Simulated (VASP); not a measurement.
# Sb (R-3m) in VASP: single point with PBEsol

Aim: the single point of Sb with PBEsol.

Program: VASP 6.6.1. These are calculated values, not measurements. Logs are shortened: lines on timing, memory, paths and dates and some standing lists are left out, and cuts for length are marked.

## 1. The cell of the first run

Symmetry: R-3m, No. 166, trigonal system. The conventional cell has a = 4.320 Å, b = 4.320 Å, c = 11.214 Å, α = 90.00°, β = 90.00°, γ = 120.00°. Within 3.8 Å of Sb (site symmetry 3m) lie 6 Sb at 2.91 to 3.35 Å.

## 2. Single point, PBEsol

Input file INCAR:

```
SYSTEM = Sb
ALGO     = Normal         ! electronic algorithm
EDIFF    = 1E-6           ! SCF threshold, eV
ENCUT    = 500            ! plane-wave cutoff, eV
GGA      = PS             ! functional
GGA_COMPAT= .False.      
ISIF     = 2              ! what is computed and relaxed
ISMEAR   = 0              ! smearing method
LASPH    = .True.         ! aspherical terms in the spheres
LCHARG   = .False.        ! write CHGCAR
LREAL    = .False.        ! projectors in reciprocal space
LWAVE    = .False.        ! write WAVECAR
NBANDS   = 22             ! bands
NELM     = 120            ! most SCF steps
PREC     = Accurate       ! precision mode
SIGMA    = 0.1            ! smearing width, eV
```

Input file KPOINTS:

```
k-points
0
Gamma
  6 6 6
  0 0 0
```

Input file POSCAR:

```
Sb
1.0
    2.1599998923      1.2470765193      3.7380156040
   -2.1599998923      1.2470765193      3.7380156040
    0.0000000000     -2.4941530385      3.7380156040
Sb
2
Direct
    0.2336181551      0.2336181551      0.2336181551
    0.7663818449      0.7663818449      0.7663818449
```

Potentials or basis: VASP PAW PBE potentials, release 64 (Sb_d_GW).

Launch:

```console
> cat potpaw_PBE.64/Sb_d_GW/POTCAR > POTCAR
> mpirun -np 1 vasp_std > vasp.out
```

OUTCAR:

```text
SYSTEM = Sb
   EDIFF = 1E-6
   ENCUT = 500
   GGA = PS
   ISIF = 2
   ISMEAR = 0
   LASPH = .True.
   LREAL = .False.
   NELM = 120
   PREC = Accurate

 ion  position               nearest neighbor table
   1  0.234  0.234  0.234-   2 2.91   2 2.91   2 2.91   2 3.35   2 3.35   2 3.35
   2  0.766  0.766  0.766-   1 2.91   1 2.91   1 2.91   1 3.35   1 3.35   1 3.35

  LATTYP: Found a trigonal (rhomboedric) cell.
 ALAT       =     4.4937245171
 COS(alpha) =     0.5379121337

  Lattice vectors:

 A1 = (   2.1599998923,   1.2470765193,   3.7380156040)
 A2 = (  -2.1599998923,   1.2470765193,   3.7380156040)
 A3 = (   0.0000000000,  -2.4941530385,   3.7380156040)

Analysis of symmetry for initial positions (statically):
=====================================================================
 Subroutine PRICEL returns:
 Original cell was already a primitive cell.

 Routine SETGRP: Setting up the symmetry group for a
 trigonal (rhombohedral) supercell.

 Subroutine GETGRP returns: Found 12 space group operations
 (whereof 12 operations were pure point group operations)
 out of a pool of 12 trial point group operations.

The static configuration has the point symmetry D_3d.

Analysis of symmetry for dynamics (positions and initial velocities):
=====================================================================
 Subroutine PRICEL returns:
 Original cell was already a primitive cell.

 Routine SETGRP: Setting up the symmetry group for a
 trigonal (rhombohedral) supercell.

 Subroutine GETGRP returns: Found 12 space group operations
 (whereof 12 operations were pure point group operations)
 out of a pool of 12 trial point group operations.

The dynamic configuration has the point symmetry D_3d.

 Subroutine INISYM returns: Found 12 space group operations
 (whereof 12 operations are pure point group operations),
 and found     1 'primitive' translations

----------------------------------------------------------------------------------------

                                     Primitive cell

  volume of cell :      60.4142

  direct lattice vectors                    reciprocal lattice vectors
     2.159999892  1.247076519  3.738015604     0.231481493  0.133645902  0.089173874
    -2.159999892  1.247076519  3.738015604    -0.231481493  0.133645902  0.089173874
     0.000000000 -2.494153038  3.738015604     0.000000000 -0.267291805  0.089173874

  length of vectors
     4.493724517  4.493724517  4.493724517     0.281774535  0.281774535  0.281774535

  position of ions in fractional coordinates (direct lattice)
     0.233618155  0.233618155  0.233618155
     0.766381845  0.766381845  0.766381845

  ion indices of the primitive-cell ions
   primitive index   ion index
                 1           1
                 2           2

----------------------------------------------------------------------------------------

 KPOINTS: k-points

Automatic generation of k-mesh.
 Grid dimensions read from file:
 generate k-points for:    6    6    6

 Generating k-lattice:

  Cartesian coordinates                     Fractional coordinates (reciprocal lattice)
     0.038580249  0.022274317  0.014862312     0.166666667  0.000000000  0.000000000
    -0.038580249  0.022274317  0.014862312     0.000000000  0.166666667  0.000000000
     0.000000000 -0.044548634  0.014862312     0.000000000  0.000000000  0.166666667

  Length of vectors
     0.046962423  0.046962423  0.046962423

  Shift w.r.t. Gamma in fractional coordinates (k-lattice)
     0.000000000  0.000000000  0.000000000

 Subroutine IBZKPT returns following result:
 ===========================================

 Found     32 irreducible k-points:

 Following reciprocal coordinates:
            Coordinates               Weight
  0.000000  0.000000  0.000000      1.000000
  0.166667  0.000000 -0.000000      6.000000
  0.333333 -0.000000 -0.000000      6.000000
  0.500000  0.000000 -0.000000      3.000000
  0.166667  0.166667 -0.000000      6.000000
  0.333333  0.166667 -0.000000     12.000000
[... 16 lines left out ...]
  0.500000  0.500000  0.166667      6.000000
 -0.333333  0.500000  0.166667     12.000000
 [... further k-points ...]
   k-points           NKPTS =     32   k-points in BZ     NKDIM =     32   number of bands    NBANDS=     22
   number of dos      NEDOS =    301   number of ions     NIONS =      2
   total plane-waves  NPLWV =  46656
   dimension x,y,z NGX =    36 NGY =   36 NGZ =   36
   dimension x,y,z NGXF=    72 NGYF=   72 NGZF=   72
   ions per type =               2
   NGX,Y,Z   is equivalent  to a cutoff of  13.32, 13.32, 13.32 a.u.
   NGXF,Y,Z  is equivalent  to a cutoff of  26.64, 26.64, 26.64 a.u.
 SYSTEM =  Sb
   PREC   = accura    normal or accurate (medium, high low for compatibility)
   ISTART =      0    job   : 0-new  1-cont  2-samecut
   ICHARG =      2    charge: 1-file 2-atom 10-const
   ISPIN  =      1    spin polarized calculation?
   LNONCOLLINEAR =      F non collinear calculations
   LSORBIT =      F    spin-orbit coupling
   LASPH  =      T    aspherical Exc in radial PAW
   ENCUT  =  500.0 eV  36.75 Ry    6.06 a.u.   8.19  8.19  8.19*2*pi/ulx,y,z
   NELM   =    120;   NELMIN=  2; NELMDL= -5     # of ELM steps
   EDIFF  = 0.1E-05   stopping-criterion for ELM
   LREAL  =      F    real-space projection
   EDIFFG = 0.1E-04   stopping-criterion for IOM
   NSW    =      0    number of steps for IOM
   IBRION =     -1    ionic relax: 0-MD 1-quasi-New 2-CG
   NFREE  =      0    steps in history (QN), initial steepest desc. (CG)
   ISIF   =      2    stress and relaxation
   ISYM   =      2    0-nonsym 1-usesym 2-fastsym
   POTIM  = 0.5000    time-step for ionic-motion
   TEBEG  =    0.0;   TEEND  =   0.0 temperature during run
   PSTRESS=    0.0 pullay stress
   NELECT =      30.0000    total number of electrons
   NUPDOWN=      -1.0000    fix difference up-down
   EMIN   =  10.00;   EMAX   =-10.00  energy-range for DOS
   EFERMI =   0.00;   METHOD = LEGACY
   ISMEAR =     0;   SIGMA  =   0.10  broadening in eV -4-tet -1-fermi 0-gaus
   EFERMI_NEDOS =   21; number of points for ismear=-14 and -15
   IALGO  =     38    algorithm
   IMIX   =      4    mixing-type and parameters
     AMIX     =   0.40;   BMIX     =  1.00
     AMIX_MAG =   1.60;   BMIX_MAG =  1.00
  volume/ion in A,a.u.               =      30.21       203.85
  Fermi-wavevector in a.u.,A,eV,Ry     =   1.296390  2.449821 22.866303  1.680626
  Thomas-Fermi vector in A             =   2.427849
   LORBIT       =      0    0 simple, 1 ext, 2 COOP (PROOUT), +10 PAW based schemes
   GGA     = PS    functional components
   LHFCALC =     F    Hartree Fock is set to
   AEXX    =    0.0000 exact exchange contribution
   IVDW    =     0    specifies the selected vdW correction
   LEPSILON=     F    determine dielectric tensor
   LRPA    =     F    only Hartree local field effects (RPA)
 non-spin polarized calculation
 Gauss-broadening in eV      SIGMA  =   0.10
  energy-cutoff  :      500.00
  volume of cell :       60.41
 maximum number of plane-waves:      1556
 NGX is ok and might be reduce to    36

 number of electron      30.0000006 magnetization

 Free energy of the ion-electron system (eV)
  ---------------------------------------------------
  ext. energy  EPLUGINS =         0.00000000
  ---------------------------------------------------
  free energy    TOTEN  =        -9.17789997 eV

  energy without entropy =       -9.17595667  energy(sigma->0) =       -9.17692832

 E-fermi :   5.2266     XC(G=0): -10.0623

 val. band max:        4.9689541430   @ k =   0.5000   0.0000  -0.0000
 cond. band min:       5.2384450794   @ k =   0.3333   0.1667   0.1667
 fundamental gap:      0.2694909364
 Fermi energy:         5.2266411530

 k-point     1 :       0.0000    0.0000    0.0000
  band No.  band energies     occupation
      1     -24.1534      2.00000
      2     -24.1534      2.00000
      3     -24.0646      2.00000
      4     -24.0646      2.00000
      5     -24.0390      2.00000
      6     -23.9509      2.00000
[... 14 lines left out ...]
     21      10.4463      0.00000
     22      11.6877      0.00000

 k-point     2 :       0.1667    0.0000   -0.0000
  band No.  band energies     occupation
      1     -24.1425      2.00000
      2     -24.1377      2.00000
      3     -24.0593      2.00000
      4     -24.0556      2.00000
      5     -24.0322      2.00000
      6     -23.9581      2.00000
[... 14 lines left out ...]
     21      10.6014      0.00000
     22      13.5608      0.00000

 k-point     3 :       0.3333   -0.0000   -0.0000
  band No.  band energies     occupation
      1     -24.1169      2.00000
      2     -24.0958      2.00000
      3     -24.0480      2.00000
      4     -24.0321      2.00000
      5     -24.0135      2.00000
      6     -23.9808      2.00000
[... 14 lines left out ...]
     21      12.2210      0.00000
     22      15.8433      0.00000

 k-point     4 :       0.5000    0.0000   -0.0000
  band No.  band energies     occupation
      1     -24.1009      2.00000
      2     -24.0556      2.00000
      3     -24.0405      2.00000
      4     -24.0192      2.00000
      5     -24.0081      2.00000
      6     -23.9989      2.00000
[... 14 lines left out ...]
     21      14.3183      0.00000
     22      14.3763      0.00000

 k-point     5 :       0.1667    0.1667   -0.0000
  band No.  band energies     occupation
      1     -24.1519      2.00000
      2     -24.1235      2.00000
      3     -24.0624      2.00000
      4     -24.0519      2.00000
      5     -24.0299      2.00000
      6     -23.9614      2.00000
[... 14 lines left out ...]
     21      11.4005      0.00000
     22      12.7335      0.00000

 k-point     6 :       0.3333    0.1667   -0.0000
  band No.  band energies     occupation
      1     -24.1383      2.00000
      2     -24.0913      2.00000
      3     -24.0535      2.00000
      4     -24.0392      2.00000
      5     -24.0151      2.00000
      6     -23.9808      2.00000
[... 14 lines left out ...]
     21      12.8601      0.00000
     22      14.4128      0.00000

 k-point     7 :       0.5000    0.1667    0.0000
  band No.  band energies     occupation
      1     -24.1159      2.00000
      2     -24.0575      2.00000
      3     -24.0361      2.00000
      4     -24.0289      2.00000
      5     -24.0067      2.00000
      6     -23.9947      2.00000
[... 324 lines left out ...]
      6     -23.9803      2.00000
[... 14 lines left out ...]
     21      13.4130      0.00000
     22      14.4691      0.00000

 k-point    21 :      -0.3333    0.3333    0.1667
  band No.  band energies     occupation
      1     -24.1201      2.00000
      2     -24.0690      2.00000
      3     -24.0413      2.00000
      4     -24.0281      2.00000
      5     -24.0007      2.00000
      6     -23.9946      2.00000
[... 14 lines left out ...]
     21      15.0981      0.00000
     22      15.3571      0.00000

 k-point    22 :      -0.1667    0.3333    0.1667
  band No.  band energies     occupation
      1     -24.1326      2.00000
      2     -24.0531      2.00000
      3     -24.0489      2.00000
      4     -24.0215      2.00000
      5     -24.0110      2.00000
      6     -23.9969      2.00000
[... 14 lines left out ...]
     21      13.5560      0.00000
     22      14.6221      0.00000

 k-point    23 :       0.5000    0.5000    0.1667
  band No.  band energies     occupation
      1     -24.1376      2.00000
      2     -24.0778      2.00000
      3     -24.0567      2.00000
      4     -24.0237      2.00000
      5     -24.0077      2.00000
      6     -23.9837      2.00000
[... 14 lines left out ...]
     21      14.5658      0.00000
     22      15.3784      0.00000

 k-point    24 :      -0.3333    0.5000    0.1667
  band No.  band energies     occupation
      1     -24.1316      2.00000
      2     -24.0698      2.00000
      3     -24.0500      2.00000
      4     -24.0234      2.00000
      5     -24.0000      2.00000
      6     -23.9944      2.00000
[... 14 lines left out ...]
     21      15.3689      0.00000
     22      15.9794      0.00000

 [... further k-points ...]
[... 5 lines left out ...]
  --------------------------------------------------------------------------------------
  -------------------------------------------------------------------------------------
  Total       -0.0243997     -0.0243997     -0.0201700      0.0000000     -0.0000000      0.0000000
  in kB       -0.6470764     -0.6470764     -0.5349059      0.0000000     -0.0000000      0.0000000
  external PRESSURE =      -0.6096862 kB  Pullay stress =       0.0000000 kB

 VOLUME and BASIS-vectors are now :
 -----------------------------------------------------------------------------
  energy-cutoff  :      500.00
  volume of cell :       60.41
      direct lattice vectors                 reciprocal lattice vectors
     2.159999892  1.247076519  3.738015604     0.231481493  0.133645902  0.089173874
    -2.159999892  1.247076519  3.738015604    -0.231481493  0.133645902  0.089173874
     0.000000000 -2.494153038  3.738015604     0.000000000 -0.267291805  0.089173874

 POSITION                                       TOTAL-FORCE (eV/Angst)
 -----------------------------------------------------------------------------------
      0.00000      0.00000      2.61980         0.000000      0.000000      0.005928
      0.00000      0.00000      8.59424         0.000000     -0.000000     -0.005928
 -----------------------------------------------------------------------------------
    total drift:                               -0.000000      0.000000     -0.000000

  FREE ENERGIE OF THE ION-ELECTRON SYSTEM (eV)
  ---------------------------------------------------
  free  energy   TOTEN  =        -9.1778999664 eV

  energy  without entropy=       -9.1759566747  energy(sigma->0) =       -9.17692832
```

Run time: 63 s. Hardware: 1 thread of Intel Xeon Platinum 8375C at 2.90GHz (Ice Lake), shared host; peak memory 0.22 GiB.

Results:

* Free energy: -9.1779 eV
* Pressure: -0.1 GPa
* Largest force: 0.006 eV/Å
* Band gap on the k mesh: zero (bands 15 and 16 overlap by 0.27 eV)

Forces on the atoms (eV/Å):
```
Sb   0.000  0.000  0.006
Sb   0.000  0.000 -0.006
```

Levels at points of the mesh, in eV from the Fermi level:
| k point | band 12 | band 13 | band 14 | band 15 | band 16 | band 17 | band 18 | band 19 |
| --- | --- | --- | --- | --- | --- | --- | --- | --- |
| (0.00, 0.00, 0.00) | -4.86 | -2.03 | -1.83 | -1.83 | 2.08 | 2.68 | 2.68 | 5.07 |
| (0.50, 0.00, 0.00) | -9.68 | -1.93 | -1.79 | -0.32 | -0.26 | 0.17 | 0.44 | 7.58 |
| (0.50, 0.50, 0.00) | -8.02 | -5.49 | -3.76 | -3.70 | 1.47 | 4.92 | 5.46 | 6.92 |
| (0.50, 0.50, 0.50) | -9.03 | -1.34 | -1.34 | -0.56 | 0.06 | 0.06 | 1.01 | 6.99 |

Caveat: the PAW data sets were made with another functional, which shifts forces and pressure a little; spin-orbit coupling is left out, which moves the levels of the heavy elements.

The gap in the log of VASP goes by the Fermi energy; the results here count the filled bands.